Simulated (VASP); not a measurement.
# P in VASP: a series of runs

The runs below take P through single point, with PBE+D3(BJ), LDA.

Everything below comes from runs of VASP 6.6.1. Logs are shortened: lines on timing, memory, paths and dates and some standing lists are left out, and cuts for length are marked.

## 1. The cell of the first run

The cell holds a slab with vacuum, 4 atoms: a = 3.323 Å, b = 4.165 Å, c = 30.338 Å, α = 90.00°, β = 90.00°, γ = 90.00°.

## 2. Single point, PBE+D3(BJ) (a layer taken out of the bulk)

INCAR reads:

```
SYSTEM = P
ALGO = Normal ; DIPOL = 0.5 0.5 0.500
EDIFF = 1E-6 ; ENCUT = 520
GGA = PE ; IDIPOL = 3
ISIF = 2 ; ISMEAR = 0
IVDW = 12 ; LASPH = .True.
LCHARG = .True. ; LDIPOL = .True.
LELF = .True. ; LREAL = .False.
LVACPOTAV = .True. ; LVHAR = .True.
LWAVE = .False. ; NBANDS = 18
NELM = 80 ; PREC = Accurate
SIGMA = 0.02
```

KPOINTS reads:

```
k-points
0
Gamma
  10 8 1
  0 0 0
```

POSCAR reads:

```
P
1.0
    3.3228294075      0.0000000000      0.0000000000
    0.0000000000      4.1648374809      0.0000000000
    0.0000000000      0.0000000000     30.3376758692
P
4
Direct
    0.0000000000      0.5718894431      0.4642550414
    0.5000000000      0.9281105569      0.4642550414
    0.5000000000      0.0718894431      0.5357449586
    0.0000000000      0.4281105569      0.5357449586
```

Potentials or basis: VASP PAW PBE potentials, release 64 (P).

On the command line:

```console
$ cat potpaw_PBE.64/P/POTCAR > POTCAR
$ mpirun -np 1 vasp_std > vasp.out
```

OUTCAR:

```text
SYSTEM = P
   EDIFF = 1E-6
   ENCUT = 520
   GGA = PE
   ISIF = 2
   ISMEAR = 0
   IVDW = 12
   LASPH = .True.
   LREAL = .False.
   NELM = 80
   PREC = Accurate
 IVDW          = 12

 ion  position               nearest neighbor table
   1  0.000  0.572  0.464-   2 2.23   2 2.23   4 2.25
   2  0.500  0.928  0.464-   1 2.23   1 2.23   3 2.25
   3  0.500  0.072  0.536-   4 2.23   4 2.23   2 2.25
   4  0.000  0.428  0.536-   3 2.23   3 2.23   1 2.25

  LATTYP: Found a simple orthorhombic cell.
 ALAT       =     3.3228294075
 B/A-ratio  =     1.2534009334
 C/A-ratio  =     9.1300732444

  Lattice vectors:

 A1 = (   3.3228294075,   0.0000000000,   0.0000000000)
 A2 = (   0.0000000000,   4.1648374809,   0.0000000000)
 A3 = (   0.0000000000,   0.0000000000,  30.3376758692)

Analysis of symmetry for initial positions (statically):
=====================================================================
 Subroutine PRICEL returns:
 Original cell was already a primitive cell.

 Routine SETGRP: Setting up the symmetry group for a
 simple orthorhombic supercell.

 Subroutine GETGRP returns: Found  8 space group operations
 (whereof  4 operations were pure point group operations)
 out of a pool of  8 trial point group operations.

The static configuration has the point symmetry C_2h.
 The point group associated with its full space group is D_2h.

Analysis of symmetry for dynamics (positions and initial velocities):
=====================================================================
 Subroutine PRICEL returns:
 Original cell was already a primitive cell.

 Routine SETGRP: Setting up the symmetry group for a
 simple orthorhombic supercell.

 Subroutine GETGRP returns: Found  8 space group operations
 (whereof  4 operations were pure point group operations)
 out of a pool of  8 trial point group operations.

The dynamic configuration has the point symmetry C_2h.
 The point group associated with its full space group is D_2h.

 Subroutine INISYM returns: Found  8 space group operations
 (whereof  4 operations are pure point group operations),
 and found     1 'primitive' translations

----------------------------------------------------------------------------------------

                                     Primitive cell

  volume of cell :     419.8444

  direct lattice vectors                    reciprocal lattice vectors
     3.322829407  0.000000000  0.000000000     0.300948342  0.000000000  0.000000000
     0.000000000  4.164837481  0.000000000     0.000000000  0.240105407  0.000000000
     0.000000000  0.000000000 30.337675869     0.000000000  0.000000000  0.032962314

  length of vectors
     3.322829407  4.164837481 30.337675869     0.300948342  0.240105407  0.032962314

  position of ions in fractional coordinates (direct lattice)
     0.000000000  0.571889443  0.464255041
     0.500000000  0.928110557  0.464255041
     0.500000000  0.071889443  0.535744959
     0.000000000  0.428110557  0.535744959

  ion indices of the primitive-cell ions
   primitive index   ion index
                 1           1
                 2           2
                 3           3
                 4           4

----------------------------------------------------------------------------------------

 KPOINTS: k-points

Automatic generation of k-mesh.
 Grid dimensions read from file:
 generate k-points for:   10    8    1

 Generating k-lattice:

  Cartesian coordinates                     Fractional coordinates (reciprocal lattice)
     0.030094834  0.000000000  0.000000000     0.100000000  0.000000000  0.000000000
     0.000000000  0.030013176  0.000000000     0.000000000  0.125000000  0.000000000
     0.000000000  0.000000000  0.032962314     0.000000000  0.000000000  1.000000000

  Length of vectors
     0.030094834  0.030013176  0.032962314

  Shift w.r.t. Gamma in fractional coordinates (k-lattice)
     0.000000000  0.000000000  0.000000000

 Subroutine IBZKPT returns following result:
 ===========================================

 Found     30 irreducible k-points:

 Following reciprocal coordinates:
            Coordinates               Weight
  0.000000  0.000000  0.000000      1.000000
  0.100000  0.000000  0.000000      2.000000
  0.200000  0.000000  0.000000      2.000000
  0.300000  0.000000  0.000000      2.000000
  0.400000  0.000000  0.000000      2.000000
  0.500000  0.000000  0.000000      1.000000
[... 16 lines left out ...]
  0.400000  0.375000  0.000000      4.000000
  0.500000  0.375000  0.000000      2.000000
 [... further k-points ...]
   k-points           NKPTS =     30   k-points in BZ     NKDIM =     30   number of bands    NBANDS=     18
   number of dos      NEDOS =    301   number of ions     NIONS =      4
   total plane-waves  NPLWV = 215040
   dimension x,y,z NGX =    28 NGY =   32 NGZ =  240
   dimension x,y,z NGXF=    56 NGYF=   64 NGZF=  480
   ions per type =               4
   NGX,Y,Z   is equivalent  to a cutoff of  14.01, 12.77, 13.15 a.u.
   NGXF,Y,Z  is equivalent  to a cutoff of  28.02, 25.55, 26.30 a.u.
 SYSTEM =  P
   PREC   = accura    normal or accurate (medium, high low for compatibility)
   ISTART =      0    job   : 0-new  1-cont  2-samecut
   ICHARG =      2    charge: 1-file 2-atom 10-const
   ISPIN  =      1    spin polarized calculation?
   LNONCOLLINEAR =      F non collinear calculations
   LSORBIT =      F    spin-orbit coupling
   LASPH  =      T    aspherical Exc in radial PAW
   ENCUT  =  520.0 eV  38.22 Ry    6.18 a.u.   6.18  7.74 56.41*2*pi/ulx,y,z
   NELM   =     80;   NELMIN=  2; NELMDL= -5     # of ELM steps
   EDIFF  = 0.1E-05   stopping-criterion for ELM
   LREAL  =      F    real-space projection
   EDIFFG = 0.1E-04   stopping-criterion for IOM
   NSW    =      0    number of steps for IOM
   IBRION =     -1    ionic relax: 0-MD 1-quasi-New 2-CG
   NFREE  =      0    steps in history (QN), initial steepest desc. (CG)
   ISIF   =      2    stress and relaxation
   ISYM   =      2    0-nonsym 1-usesym 2-fastsym
   POTIM  = 0.5000    time-step for ionic-motion
   TEBEG  =    0.0;   TEEND  =   0.0 temperature during run
   PSTRESS=    0.0 pullay stress
   NELECT =      20.0000    total number of electrons
   NUPDOWN=      -1.0000    fix difference up-down
   EMIN   =  10.00;   EMAX   =-10.00  energy-range for DOS
   EFERMI =   0.00;   METHOD = LEGACY
   ISMEAR =     0;   SIGMA  =   0.02  broadening in eV -4-tet -1-fermi 0-gaus
   EFERMI_NEDOS =   21; number of points for ismear=-14 and -15
   IALGO  =     38    algorithm
   IMIX   =      4    mixing-type and parameters
     AMIX     =   0.40;   BMIX     =  1.00
     AMIX_MAG =   1.60;   BMIX_MAG =  1.00
  volume/ion in A,a.u.               =     104.96       708.31
  Fermi-wavevector in a.u.,A,eV,Ry     =   0.593456  1.121470  4.791840  0.352190
  Thomas-Fermi vector in A             =   1.642662
   LORBIT       =      0    0 simple, 1 ext, 2 COOP (PROOUT), +10 PAW based schemes
   GGA     = PE    functional components
   LHFCALC =     F    Hartree Fock is set to
   AEXX    =    0.0000 exact exchange contribution
   IVDW    =    12    specifies the selected vdW correction
   LEPSILON=     F    determine dielectric tensor
   LRPA    =     F    only Hartree local field effects (RPA)
 non-spin polarized calculation
 Gauss-broadening in eV      SIGMA  =   0.02
  energy-cutoff  :      520.00
  volume of cell :      419.84
 maximum number of plane-waves:     11360
 NGX is ok and might be reduce to    28

 number of electron      19.9999995 magnetization

 dipolmoment           0.000000      0.000000     -0.000000 electrons x Angstroem

 Free energy of the ion-electron system (eV)
  ---------------------------------------------------
  ext. energy  EPLUGINS =         0.00000000
  ---------------------------------------------------
  free energy    TOTEN  =       -21.34906914 eV

  energy without entropy =      -21.34906914  energy(sigma->0) =      -21.34906914

 E-fermi :  -2.4758     XC(G=0):  -2.1307

 val. band max:       -2.5600019002   @ k =   0.0000   0.3750   0.0000
 cond. band min:      -2.3120696516   @ k =   0.0000   0.0000   0.0000
 fundamental gap:      0.2479322486
 Fermi energy:        -2.4757914607

 k-point     1 :       0.0000    0.0000    0.0000
  band No.  band energies     occupation
      1     -18.0858      2.00000
      2     -15.3276      2.00000
      3     -11.3264      2.00000
      4      -8.6421      2.00000
      5      -7.6146      2.00000
      6      -6.9647      2.00000
[... 10 lines left out ...]
     17       2.0094      0.00000
     18       2.2681      0.00000

 k-point     2 :       0.1000    0.0000    0.0000
  band No.  band energies     occupation
      1     -17.9670      2.00000
      2     -15.2050      2.00000
      3     -11.4678      2.00000
      4      -8.5440      2.00000
      5      -7.5065      2.00000
      6      -7.2281      2.00000
[... 10 lines left out ...]
     17       2.1465      0.00000
     18       2.3968      0.00000

 k-point     3 :       0.2000    0.0000    0.0000
  band No.  band energies     occupation
      1     -17.6125      2.00000
      2     -14.8382      2.00000
      3     -11.9933      2.00000
      4      -8.2590      2.00000
      5      -8.2291      2.00000
      6      -7.6233      2.00000
[... 10 lines left out ...]
     17       2.1345      0.00000
     18       2.5562      0.00000

 k-point     4 :       0.3000    0.0000    0.0000
  band No.  band energies     occupation
      1     -17.0287      2.00000
      2     -14.2307      2.00000
      3     -12.9496      2.00000
      4      -9.6482      2.00000
      5      -7.8258      2.00000
      6      -7.7573      2.00000
[... 375 lines left out ...]
      4     -10.7749      2.00000
      5      -9.0742      2.00000
      6      -8.2771      2.00000
[... 10 lines left out ...]
     17       3.6747      0.00000
     18       4.1148      0.00000

 k-point    23 :       0.4000    0.3750    0.0000
  band No.  band energies     occupation
      1     -15.4917      2.00000
      2     -14.5889      2.00000
      3     -12.6003      2.00000
      4     -11.5907      2.00000
      5      -8.9595      2.00000
      6      -8.1247      2.00000
[... 10 lines left out ...]
     17       3.6464      0.00000
     18       4.6059      0.00000

 k-point    24 :       0.5000    0.3750    0.0000
  band No.  band energies     occupation
      1     -14.7619      2.00000
      2     -14.7619      2.00000
      3     -12.4621      2.00000
      4     -12.4621      2.00000
      5      -8.2401      2.00000
      6      -8.2401      2.00000
[... 10 lines left out ...]
     17       3.6771      0.00000
     18       3.6771      0.00000

 [... further k-points ...]

------------------------ aborting loop because EDIFF is reached ----------------------------------------

 Edisp (eV)   -1.04519

 E8    (eV) :    -0.4239

  FORCE on cell =-STRESS in cart. coord.  units (eV):
  Direction    XX          YY          ZZ          XY          YZ          ZX
  --------------------------------------------------------------------------------------
  -------------------------------------------------------------------------------------
  Total       0.52380     0.93055    -0.77737     0.00000    -0.00000     0.00000
  in kB       1.99888     3.55108    -2.96652     0.00000    -0.00000     0.00000
  external pressure =        0.86 kB  Pullay stress =        0.00 kB

 VOLUME and BASIS-vectors are now :
 -----------------------------------------------------------------------------
  energy-cutoff  :      520.00
  volume of cell :      419.84
      direct lattice vectors                 reciprocal lattice vectors
     3.322829407  0.000000000  0.000000000     0.300948342  0.000000000  0.000000000
     0.000000000  4.164837481  0.000000000     0.000000000  0.240105407  0.000000000
     0.000000000  0.000000000 30.337675869     0.000000000  0.000000000  0.032962314

 POSITION                                       TOTAL-FORCE (eV/Angst)
 -----------------------------------------------------------------------------------
      0.00000      2.38183     14.08442         0.000000      0.102723      0.175685
      1.66141      3.86543     14.08442         0.000000     -0.102723      0.175685
      1.66141      0.29941     16.25326         0.000000      0.102723     -0.175685
      0.00000      1.78301     16.25326         0.000000     -0.102723     -0.175685
 -----------------------------------------------------------------------------------
    total drift:                               -0.000000     -0.000000      0.000000

  FREE ENERGIE OF THE ION-ELECTRON SYSTEM (eV)
  ---------------------------------------------------
  free  energy   TOTEN  =       -22.3942543376 eV

  energy  without entropy=      -22.3942543376  energy(sigma->0) =      -22.39425434

 vacuum level on the upper side and lower side of the slab         1.962         1.962
```

Run time: 5.6 min. Hardware: 1 thread of Intel Xeon Platinum 8488C (Sapphire Rapids), shared host; peak memory 0.55 GiB.

What came out:

```yaml
Free_energy: -22.3943 eV
Largest_force: 0.204 eV/Å
Band_gap_on_the_k_mesh: 0.25 eV (least direct gap 0.33 eV)
Dispersion_energy_per_atom: -0.261 eV
```

Forces in eV/Å, atoms in the order of the input:
```
P    0.000  0.103  0.176
P    0.000 -0.103  0.176
P    0.000  0.103 -0.176
P    0.000 -0.103 -0.176
```

Caveat: the cell differs from its parent crystal (a layer taken out of the bulk).

## 3. Single point, PBE+D3(BJ) (a layer taken out of the bulk)

INCAR reads:

```
SYSTEM = P
PREC = Accurate ; ENCUT = 520
EDIFF = 1E-6 ; ISMEAR = 0
SIGMA = 0.02 ; LREAL = .FALSE.
LASPH = .TRUE. ; NELM = 100
ALGO = Normal ; ISIF = 2
LWAVE = .FALSE. ; LCHARG = .FALSE.
LDIPOL = .TRUE. ; IDIPOL = 3
DIPOL = 0.5 0.5 0.500 ; GGA = PE
IVDW = 12 ; NBANDS = 18
```

KPOINTS reads:

```
regular mesh
0
G
  10 8 1
  0 0 0
```

POSCAR reads:

```
P
1.0
    3.2961957556      0.0000000000      0.0000000000
    0.0000000000      4.4391263596      0.0000000000
    0.0000000000      0.0000000000     30.3376758692
P
4
Direct
    0.0000000000      0.5825038165      0.4650088327
    0.5000000000      0.9174961835      0.4650088327
    0.5000000000      0.0825038165      0.5349911673
    0.0000000000      0.4174961835      0.5349911673
```

Potentials or basis: VASP PAW PBE potentials, release 64 (P).

On the command line:

```console
$ cat potpaw_PBE.64/P/POTCAR > POTCAR
$ mpirun -np 1 vasp_std > vasp.out
```

Wall time 6.6 min (1 thread of Intel Xeon Platinum 8488C (Sapphire Rapids), shared host); peak memory 0.65 GiB.

The run converged. Its results:

* Free energy: -22.4400 eV
* Largest force: 0.052 eV/Å
* Band gap on the k mesh: 0.75 eV
* Dispersion energy per atom: -0.247 eV

Forces on the atoms (eV/Å):
```
P    0.000  0.035  0.039
P    0.000 -0.035  0.039
P    0.000  0.035 -0.039
P    0.000 -0.035 -0.039
```

Levels at points of the mesh, in eV from the valence-band top:
```
           k point  band 6  band 7  band 8  band 9  band 10  band 11  band 12  band 13  band 14  band 15
(0.00, 0.00, 0.00)   -4.55   -3.45   -1.87   -1.76     0.00     0.75     1.58     2.74     3.47     4.36
(0.50, 0.00, 0.00)   -4.80   -2.74   -2.74   -2.03    -2.03     1.31     1.31     1.96     1.96     3.55
(0.00, 0.50, 0.00)   -3.10   -2.55   -2.55   -1.03    -1.03     2.11     2.11     3.48     3.48     3.60
(0.50, 0.50, 0.00)   -5.00   -4.87   -4.87   -1.31    -1.31     2.42     2.42     4.28     4.28     5.69
```

Caveat: the cell differs from its parent crystal (a layer taken out of the bulk).

[end of part 1 of 2]
